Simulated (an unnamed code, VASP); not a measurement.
# Cd2GeBr6 in VASP and in the unnamed code

The input INCAR:

```
SYSTEM = Cd2GeBr6
  ALGO = Normal
  EDIFF = 1E-6
  ENCUT = 500
  GGA = PE
  GGA_COMPAT = .False.
  ISIF = 2
  ISMEAR = -1
  LASPH = .True.
  LCHARG = .False.
  LREAL = .False.
  LWAVE = .False.
  NBANDS = 50
  NELM = 120
  PREC = Accurate
  SIGMA = 0.1
```

File KPOINTS:

```
k-points
0
Gamma
  6 6 6
  0 0 0
```

File POSCAR:

```
Cd2GeBr6
1.0
    0.0000000000      5.1086440000      5.1086440000
    5.1086440000      0.0000000000      5.1086440000
    5.1086440000      5.1086440000      0.0000000000
Ge Cd Br
1 2 6
Direct
    0.0000000000      0.0000000000      0.0000000000
    0.2500000000      0.2500000000      0.2500000000
    0.7500000000      0.7500000000      0.7500000000
    0.8000000000      0.2000000000      0.2000000000
    0.2000000000      0.8000000000      0.2000000000
    0.2000000000      0.8000000000      0.8000000000
    0.8000000000      0.2000000000      0.8000000000
    0.2000000000      0.2000000000      0.8000000000
    0.8000000000      0.8000000000      0.2000000000
```

Input for the unnamed code:

```yaml
crystal:
  lattice:
    - [0.0, 5.108644, 5.108644]
    - [5.108644, 0.0, 5.108644]
    - [5.108644, 5.108644, 0.0]
  atoms:
    - { symbol: Ge, position: [0.0, 0.0, 0.0] }
    - { symbol: Cd, position: [0.25, 0.25, 0.25] }
    - { symbol: Cd, position: [0.75, 0.75, 0.75] }
    - { symbol: Br, position: [0.8, 0.2, 0.2] }
    - { symbol: Br, position: [0.2, 0.8, 0.2] }
    - { symbol: Br, position: [0.2, 0.8, 0.8] }
    - { symbol: Br, position: [0.8, 0.2, 0.8] }
    - { symbol: Br, position: [0.2, 0.2, 0.8] }
    - { symbol: Br, position: [0.8, 0.8, 0.2] }
  symmetry: { tolerance: 0.0003 }
kpoints:
  mp_grid: { grid: [6, 6, 6], shift: [0, 0, 0] }
  band_path:
    path:
      - [0.0, 0.0, 0.0]
      - [0.5, 0.0, 0.5]
      - [0.625, 0.25, 0.625]
      - [0.375, 0.375, 0.75]
      - [0.0, 0.0, 0.0]
      - [0.5, 0.5, 0.5]
      - [0.5, 0.25, 0.75]
      - [0.5, 0.0, 0.5]
    npoints: 8
magnetization:
  spin_polarized: false
scf:
  occupations: { method: fermi_dirac }
  lower_state_search: "off"
  max_iter: 200
hamiltonian:
  pseudopotentials: { kind: paw }
  xc: pbe
basis:
  ecutwfc: 420
  fft_grid_basis: typed
output:
  forces: true
  stress: true
  eigenvalues: true
  bader: true
  populations: true
  elf: true
  write_potential: true
  volumetric_format: npy
  dos:
    e_range: [-12, 8]
    de: 0.05
    projected: { site_lists: { Br: [Br], Cd: [Cd], Ge: [Ge] } }
checkpoint:
  read: saved_state
```

Alike in both runs: task single point; functional PBE; k mesh 6 × 6 × 6; no spin polarisation.

```csv
,VASP,unnamed code
version,VASP 6.6.1,unnamed code
potentials or method,"VASP PAW PBE potentials, release 64 (Ge_d, Cd, Br), cutoff 500 eV",PAW plane waves
occupations,"fermi-dirac, width 0.1 eV",fermi-dirac
valence electrons in the cell,80,96
```

|  | VASP | unnamed code | unnamed code less VASP |
| --- | --- | --- | --- |
| pressure (GPa) | 27.7 | 27.7 | -0.05 |
| rms of the force components (eV/Å) | 5.676 | 5.669 | -0.0078 |

Atom by atom the forces differ by 0.008 eV/Å (rms over components). VASP's potentials hold 80 valence electrons a cell and the unnamed code's 96, so a difference there can come from the potentials and not from the codes.
